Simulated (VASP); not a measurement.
# KCmO2 (R-3m) in VASP: single point with PBEsol

Aim: the single point of KCmO2 with PBEsol.

Program: VASP 6.6.1. These are calculated values, not measurements. Logs are shortened: lines on timing, memory, paths and dates and some standing lists are left out, and cuts for length are marked.

## (1) The cell of the first run

Symmetry: R-3m, No. 166, trigonal system. Conventional cell: a = 3.648 Å, b = 3.648 Å, c = 19.867 Å, α = 90.00°, β = 90.00°, γ = 120.00°. Within 4.0 Å of K (site symmetry -3m) lie 6 O at 2.90 Å and 6 K at 3.65 Å and 6 Cm at 3.92 Å. Cm (site symmetry -3m) has 6 O at 2.49 Å within 3.3 Å. O (site symmetry 3m) has 3 Cm at 2.49 Å and 3 K at 2.90 Å and 3 O at 3.38 Å within 3.4 Å.

## (2) Single point, PBEsol, collinear spin

INCAR

```
PREC = Accurate
ENCUT = 520
EDIFF = 1E-7
ISMEAR = 0
SIGMA = 0.05
LREAL = F
LASPH = T
NELM = 150
ALGO = Normal
ISIF = 2
LWAVE = F
LCHARG = T
ISPIN = 2
MAGMOM = 0 7 0 0
LORBIT = 11
LMAXMIX = 6
GGA = PS
LELF = T
LVHAR = T
NBANDS = 32
```

KPOINTS

```
regular mesh
0
Gamma
  6 6 6
```

POSCAR

```
KCmO2
1.0
    1.8241446122      1.0531703829      6.6223410320
   -1.8241446122      1.0531703829      6.6223410320
    0.0000000000     -2.1063407659      6.6223410320
K Cm O
1 1 2
Direct
    0.5000000000      0.5000000000      0.5000000000
    0.0000000000      0.0000000000      0.0000000000
    0.2667000000      0.2667000000      0.2667000000
    0.7333000000      0.7333000000      0.7333000000
```

Potentials or basis: VASP PAW PBE potentials, release 64 (K_sv, Cm, O).

Run with:

```
$ cat potpaw_PBE.64/K_sv/POTCAR potpaw_PBE.64/Cm/POTCAR potpaw_PBE.64/O/POTCAR > POTCAR
$ mpirun -np 1 vasp_std > vasp.out
```

OUTCAR:

```text
PREC = Accurate
   ENCUT = 520
   EDIFF = 1E-7
   ISMEAR = 0
   LREAL = F
   LASPH = T
   NELM = 150
   ISIF = 2
   ISPIN = 2
   LORBIT = 11
   GGA = PS

 ion  position               nearest neighbor table
   1  0.500  0.500  0.500-
   2  0.000  0.000  0.000-   4 2.49   4 2.49   3 2.49   3 2.49   4 2.49   3 2.49
   3  0.267  0.267  0.267-   2 2.49   2 2.49   2 2.49
   4  0.733  0.733  0.733-   2 2.49   2 2.49   2 2.49

  LATTYP: Found a trigonal (rhomboedric) cell.
 ALAT       =     6.9492497556
 COS(alpha) =     0.8621925539

  Lattice vectors:

 A1 = (   1.8241446122,   1.0531703829,   6.6223410320)
 A2 = (  -1.8241446122,   1.0531703829,   6.6223410320)
 A3 = (   0.0000000000,  -2.1063407659,   6.6223410320)

Analysis of symmetry for initial positions (statically):
=====================================================================
 Subroutine PRICEL returns:
 Original cell was already a primitive cell.

 Routine SETGRP: Setting up the symmetry group for a
 trigonal (rhombohedral) supercell.

 Subroutine GETGRP returns: Found 12 space group operations
 (whereof 12 operations were pure point group operations)
 out of a pool of 12 trial point group operations.

The static configuration has the point symmetry D_3d.

Analysis of symmetry for dynamics (positions and initial velocities):
=====================================================================
 Subroutine PRICEL returns:
 Original cell was already a primitive cell.

 Routine SETGRP: Setting up the symmetry group for a
 trigonal (rhombohedral) supercell.

 Subroutine GETGRP returns: Found 12 space group operations
 (whereof 12 operations were pure point group operations)
 out of a pool of 12 trial point group operations.

The dynamic configuration has the point symmetry D_3d.

Analysis of structural, dynamic, and magnetic symmetry:
=====================================================================
 Subroutine PRICEL returns:
 Original cell was already a primitive cell.

 Routine SETGRP: Setting up the symmetry group for a
 trigonal (rhombohedral) supercell.

 Subroutine GETGRP returns: Found 12 space group operations
 (whereof 12 operations were pure point group operations)
 out of a pool of 12 trial point group operations.

The overall configuration has the point symmetry D_3d.

 Subroutine INISYM returns: Found 12 space group operations
 (whereof 12 operations are pure point group operations),
 and found     1 'primitive' translations

----------------------------------------------------------------------------------------

                                     Primitive cell

  volume of cell :      76.3345

  direct lattice vectors                    reciprocal lattice vectors
     1.824144612  1.053170383  6.622341032     0.274101075  0.158252330  0.050334667
    -1.824144612  1.053170383  6.622341032    -0.274101075  0.158252330  0.050334667
     0.000000000 -2.106340766  6.622341032     0.000000000 -0.316504659  0.050334667

  length of vectors
     6.949249756  6.949249756  6.949249756     0.320482103  0.320482103  0.320482103

  position of ions in fractional coordinates (direct lattice)
     0.500000000  0.500000000  0.500000000
     0.000000000  0.000000000  0.000000000
     0.266700000  0.266700000  0.266700000
     0.733300000  0.733300000  0.733300000

  ion indices of the primitive-cell ions
   primitive index   ion index
                 1           1
                 2           2
                 3           3
                 4           4

----------------------------------------------------------------------------------------

 KPOINTS: regular mesh

Automatic generation of k-mesh.
 Grid dimensions read from file:
 generate k-points for:    6    6    6

 Generating k-lattice:

  Cartesian coordinates                     Fractional coordinates (reciprocal lattice)
     0.045683513  0.026375388  0.008389111     0.166666667 -0.000000000  0.000000000
    -0.045683513  0.026375388  0.008389111    -0.000000000  0.166666667  0.000000000
     0.000000000 -0.052750777  0.008389111     0.000000000  0.000000000  0.166666667

  Length of vectors
     0.053413684  0.053413684  0.053413684

  Shift w.r.t. Gamma in fractional coordinates (k-lattice)
     0.000000000  0.000000000  0.000000000

 Subroutine IBZKPT returns following result:
 ===========================================

 Found     32 irreducible k-points:

 Following reciprocal coordinates:
            Coordinates               Weight
  0.000000  0.000000  0.000000      1.000000
  0.166667  0.000000  0.000000      6.000000
  0.333333 -0.000000 -0.000000      6.000000
  0.500000  0.000000  0.000000      3.000000
  0.166667  0.166667  0.000000      6.000000
  0.333333  0.166667  0.000000     12.000000
[... 16 lines left out ...]
  0.500000  0.500000  0.166667      6.000000
 -0.333333  0.500000  0.166667     12.000000
 [... further k-points ...]
   k-points           NKPTS =     32   k-points in BZ     NKDIM =     32   number of bands    NBANDS=     32
   number of dos      NEDOS =    301   number of ions     NIONS =      4
   total plane-waves  NPLWV = 157464
   dimension x,y,z NGX =    54 NGY =   54 NGZ =   54
   dimension x,y,z NGXF=   108 NGYF=  108 NGZF=  108
   ions per type =               1   1   2
   NGX,Y,Z   is equivalent  to a cutoff of  12.92, 12.92, 12.92 a.u.
   NGXF,Y,Z  is equivalent  to a cutoff of  25.84, 25.84, 25.84 a.u.
 SYSTEM =  unknown system
   PREC   = accura    normal or accurate (medium, high low for compatibility)
   ISTART =      0    job   : 0-new  1-cont  2-samecut
   ICHARG =      2    charge: 1-file 2-atom 10-const
   ISPIN  =      2    spin polarized calculation?
   LNONCOLLINEAR =      F non collinear calculations
   LSORBIT =      F    spin-orbit coupling
   LASPH  =      T    aspherical Exc in radial PAW
   ENCUT  =  520.0 eV  38.22 Ry    6.18 a.u.  12.92 12.92 12.92*2*pi/ulx,y,z
   NELM   =    150;   NELMIN=  2; NELMDL= -5     # of ELM steps
   EDIFF  = 0.1E-06   stopping-criterion for ELM
   LREAL  =      F    real-space projection
   EDIFFG = 0.1E-05   stopping-criterion for IOM
   NSW    =      0    number of steps for IOM
   IBRION =     -1    ionic relax: 0-MD 1-quasi-New 2-CG
   NFREE  =      0    steps in history (QN), initial steepest desc. (CG)
   ISIF   =      2    stress and relaxation
   ISYM   =      2    0-nonsym 1-usesym 2-fastsym
   POTIM  = 0.5000    time-step for ionic-motion
   TEBEG  =    0.0;   TEEND  =   0.0 temperature during run
   PSTRESS=    0.0 pullay stress
   NELECT =      39.0000    total number of electrons
   NUPDOWN=      -1.0000    fix difference up-down
   EMIN   =  10.00;   EMAX   =-10.00  energy-range for DOS
[... 5 lines left out ...]
     AMIX     =   0.40;   BMIX     =  1.00
     AMIX_MAG =   1.60;   BMIX_MAG =  1.00
  volume/ion in A,a.u.               =      19.08       128.78
  Fermi-wavevector in a.u.,A,eV,Ry     =   1.308748  2.473176 23.304360  1.712822
  Thomas-Fermi vector in A             =   2.439394
   LORBIT       =     11    0 simple, 1 ext, 2 COOP (PROOUT), +10 PAW based schemes
   GGA     = PS    functional components
   LHFCALC =     F    Hartree Fock is set to
   AEXX    =    0.0000 exact exchange contribution
   IVDW    =     0    specifies the selected vdW correction
   LEPSILON=     F    determine dielectric tensor
   LRPA    =     F    only Hartree local field effects (RPA)
 spin polarized calculation
 Gauss-broadening in eV      SIGMA  =   0.05
  energy-cutoff  :      520.00
  volume of cell :       76.33
 maximum number of plane-waves:      2076
 NGX is ok and might be reduce to    54
   NGX = 25   NGY = 25   NGZ = 25

 number of electron      39.0000004 magnetization       7.0000000

 Free energy of the ion-electron system (eV)
  ---------------------------------------------------
  ext. energy  EPLUGINS =         0.00000000
  ---------------------------------------------------
  free energy    TOTEN  =       -39.46655636 eV

  energy without entropy =      -39.46655636  energy(sigma->0) =      -39.46655636

 E-fermi :   4.4239     XC(G=0):  -9.9044

 val. band max:        4.1018621107   @ k =   0.0000   0.0000   0.0000
 cond. band min:       5.4259178448   @ k =   0.0000   0.0000   0.0000
 fundamental gap:      1.3240557341
 Fermi energy:         4.4239001096

 spin component 1

 k-point     1 :       0.0000    0.0000    0.0000
  band No.  band energies     occupation
      1     -46.6737      1.00000
      2     -25.6473      1.00000
      3     -17.0123      1.00000
      4     -16.1939      1.00000
      5     -16.1939      1.00000
      6     -12.6844      1.00000
[... 23 lines left out ...]
     30      11.1839      0.00000
     31      11.1839      0.00000

 k-point     2 :       0.1667    0.0000    0.0000
  band No.  band energies     occupation
      1     -46.6668      1.00000
      2     -25.6302      1.00000
      3     -16.9183      1.00000
      4     -16.5304      1.00000
      5     -16.2420      1.00000
      6     -12.4028      1.00000
[... 23 lines left out ...]
     30      11.2984      0.00000
     31      11.4813      0.00000

 k-point     3 :       0.3333   -0.0000   -0.0000
  band No.  band energies     occupation
      1     -46.6529      1.00000
      2     -25.5956      1.00000
      3     -17.1027      1.00000
      4     -16.6828      1.00000
      5     -16.3363      1.00000
      6     -12.3891      1.00000
[... 703 lines left out ...]
     30      11.7862      0.00000
     31      12.3607      0.00000

 k-point    24 :      -0.3333    0.5000    0.1667
  band No.  band energies     occupation
      1     -46.6459      1.00000
      2     -25.5782      1.00000
      3     -17.1948      1.00000
      4     -16.6224      1.00000
      5     -16.5287      1.00000
      6     -12.3082      1.00000
[... 23 lines left out ...]
     30      11.8571      0.00000
     31      12.6322      0.00000

 [... further k-points ...]

 spin component 2

 k-point     1 :       0.0000    0.0000    0.0000
  band No.  band energies     occupation
      1     -43.0193      1.00000
      2     -25.6436      1.00000
      3     -14.9530      1.00000
      4     -13.5037      1.00000
      5     -13.5037      1.00000
      6     -12.6395      1.00000
[... 23 lines left out ...]
     30      11.7284      0.00000
     31      11.7284      0.00000

 k-point     2 :       0.1667    0.0000    0.0000
  band No.  band energies     occupation
      1     -43.0103      1.00000
      2     -25.6265      1.00000
      3     -14.7965      1.00000
      4     -14.2100      1.00000
      5     -13.5650      1.00000
      6     -12.0346      1.00000
[... 23 lines left out ...]
     30      11.7680      0.00000
     31      12.1716      0.00000

 k-point     3 :       0.3333   -0.0000   -0.0000
  band No.  band energies     occupation
      1     -42.9921      1.00000
      2     -25.5920      1.00000
      3     -15.0341      1.00000
      4     -14.3025      1.00000
      5     -13.6846      1.00000
      6     -12.1497      1.00000
[... 703 lines left out ...]
     30      12.3402      0.00000
     31      13.1623      0.00000

 k-point    24 :      -0.3333    0.5000    0.1667
  band No.  band energies     occupation
      1     -42.9830      1.00000
      2     -25.5746      1.00000
      3     -15.1301      1.00000
      4     -14.2543      1.00000
      5     -13.9342      1.00000
      6     -12.0251      1.00000
[... 23 lines left out ...]
     30      12.4689      0.00000
     31      13.0176      0.00000

 [... further k-points ...]

 [bands above 31 left out]

------------------------ aborting loop because EDIFF is reached ----------------------------------------

  FORCE on cell =-STRESS in cart. coord.  units (eV):
  Direction    XX          YY          ZZ          XY          YZ          ZX
  --------------------------------------------------------------------------------------
  -------------------------------------------------------------------------------------
  Total       -4.4844407     -4.4844407     -5.7073392     -0.0000000      0.0000000      0.0000000
  in kB      -94.1235223    -94.1235223   -119.7908297     -0.0000000      0.0000000      0.0000000
  external PRESSURE =    -102.6792914 kB  Pullay stress =       0.0000000 kB

 VOLUME and BASIS-vectors are now :
 -----------------------------------------------------------------------------
  energy-cutoff  :      520.00
  volume of cell :       76.33
      direct lattice vectors                 reciprocal lattice vectors
     1.824144612  1.053170383  6.622341032     0.274101075  0.158252330  0.050334667
    -1.824144612  1.053170383  6.622341032    -0.274101075  0.158252330  0.050334667
     0.000000000 -2.106340766  6.622341032     0.000000000 -0.316504659  0.050334667

 POSITION                                       TOTAL-FORCE (eV/Angst)
 -----------------------------------------------------------------------------------
      0.00000     -0.00000      9.93351         0.000000      0.000000     -0.000000
      0.00000      0.00000      0.00000         0.000000      0.000000      0.000000
      0.00000     -0.00000      5.29854         0.000000     -0.000000      1.233786
      0.00000     -0.00000     14.56849         0.000000      0.000000     -1.233786
 -----------------------------------------------------------------------------------
    total drift:                                0.000000      0.000000      0.000000

  FREE ENERGIE OF THE ION-ELECTRON SYSTEM (eV)
  ---------------------------------------------------
  free  energy   TOTEN  =       -39.4665563594 eV

  energy  without entropy=      -39.4665563594  energy(sigma->0) =      -39.46655636

 total charge

# of ion       s       p       d       f       tot
--------------------------------------------------
    1        1.959   5.569   0.035   0.000   7.563
    2        2.141   6.267   0.616   7.069  16.093
    3        1.552   3.354   0.000   0.000   4.907
    4        1.552   3.354   0.000   0.000   4.907
--------------------------------------------------
tot          7.204  18.545   0.651   7.069  33.470

 magnetization (x)

# of ion       s       p       d       f       tot
--------------------------------------------------
    1        0.000   0.001   0.002   0.000   0.003
    2        0.018  -0.101   0.089   6.709   6.715
    3       -0.000  -0.005   0.000   0.000  -0.006
    4       -0.000  -0.005   0.000   0.000  -0.006
--------------------------------------------------
tot          0.018  -0.111   0.091   6.709   6.707
```

Run time: 14 min. Hardware: 1 thread of Intel Xeon Platinum 8259CL at 2.50GHz (Skylake/Cascade Lake), shared host; peak memory 0.62 GiB.

Results:

```
Free energy                                           : -39.4666 eV
Pressure                                              : -10.3 GPa
Largest force                                         : 1.234 eV/Å
Band gap on the k mesh                                : 1.32 eV
Net moment                                            : 7.00 μB per cell
Site moments                                          : K +0.00; Cm +6.71; O -0.01 μB
Valence electrons inside the program's atomic spheres : K 7.56; Cm 16.09; O 4.91
```

Forces in eV/Å, atoms in the order of the input:
```
K    0.000  0.000  0.000
Cm   0.000  0.000  0.000
O    0.000  0.000  1.234
O    0.000  0.000 -1.234
```

Levels at points of the mesh, in eV from the valence-band top:
Spin up:
| k point | band 21 | band 22 | band 23 | band 24 | band 25 | band 26 |
| --- | --- | --- | --- | --- | --- | --- |
| (0.00, 0.00, 0.00) | -0.09 | 0.00 | 0.00 | 1.32 | 4.08 | 4.08 |
| (0.50, 0.00, 0.00) | -1.27 | -0.54 | -0.40 | 2.39 | 4.52 | 4.86 |
| (0.50, 0.50, 0.00) | -1.26 | -0.40 | -0.36 | 1.91 | 4.45 | 5.53 |
| (0.50, 0.50, 0.50) | -0.36 | -0.05 | -0.05 | 2.65 | 3.47 | 4.12 |
Spin down:
```
           k point  band 13  band 14  band 15  band 16  band 17  band 18  band 19  band 20
(0.00, 0.00, 0.00)    -2.81    -2.11    -1.89    -1.89     1.73     2.00     2.50     2.50
(0.50, 0.00, 0.00)    -2.48    -2.30    -2.05    -1.88     2.24     2.24     2.43     2.44
(0.50, 0.50, 0.00)    -2.62    -2.02    -1.90    -1.80     2.24     2.25     2.45     2.51
(0.50, 0.50, 0.50)    -2.76    -2.65    -1.95    -1.95     1.93     2.49     2.49     2.82
```

Caveat: the magnetic or orbital state may not be the lowest; the cell stands under tension; the PAW data sets were made with another functional, which shifts forces and pressure a little; spin-orbit coupling is left out, which moves the levels of the heavy elements. A k mesh can miss the band edges.
